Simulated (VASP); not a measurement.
## Zr: single point with PBEsol

The system is Zr.

```
Zr
1.0
     3.27692    0.00000    0.00000
    -1.63846    2.83790    0.00000
     0.00000    0.00000    4.99477
Zr
2
Direct
  0.33333 0.66667 0.25000
  0.66667 0.33333 0.75000
```

```json
{
 "Program": "VASP 6.6.1",
 "Task": "single point",
 "Functional": "PBEsol",
 "Potentials or basis": "VASP PAW PBE potentials, release 64 (Zr_sv)",
 "Cutoff": "500 eV",
 "k mesh": "12 × 12 × 7",
 "Occupations": "gaussian, width 0.1 eV",
 "Spin": "no spin polarisation"
}
```

```yaml
Pressure: -2.7 GPa
Band_gap_on_the_k_mesh: zero (bands 12 and 13 overlap by 1.24 eV)
```

Stress tensor (GPa, compression positive):
```
-4.14  0.00  0.00
 0.00 -4.14  0.00
 0.00  0.00  0.06
```

Levels at points of the mesh, in eV from the Fermi level:
```tsv
k point	band 9	band 10	band 11	band 12	band 13	band 14	band 15	band 16
(0.00, 0.00, 0.00)	-5.69	-3.06	0.75	0.75	1.36	1.54	1.55	1.55
(0.50, 0.00, 0.00)	-2.62	-2.56	-2.10	-0.36	0.24	1.00	1.67	4.64
```

Run time: 30 s on 1 thread of Intel Xeon 8481C, on a shared host, peak memory 0.18 GiB.

Caveat: the PAW data sets were made with another functional, which shifts forces and pressure a little.
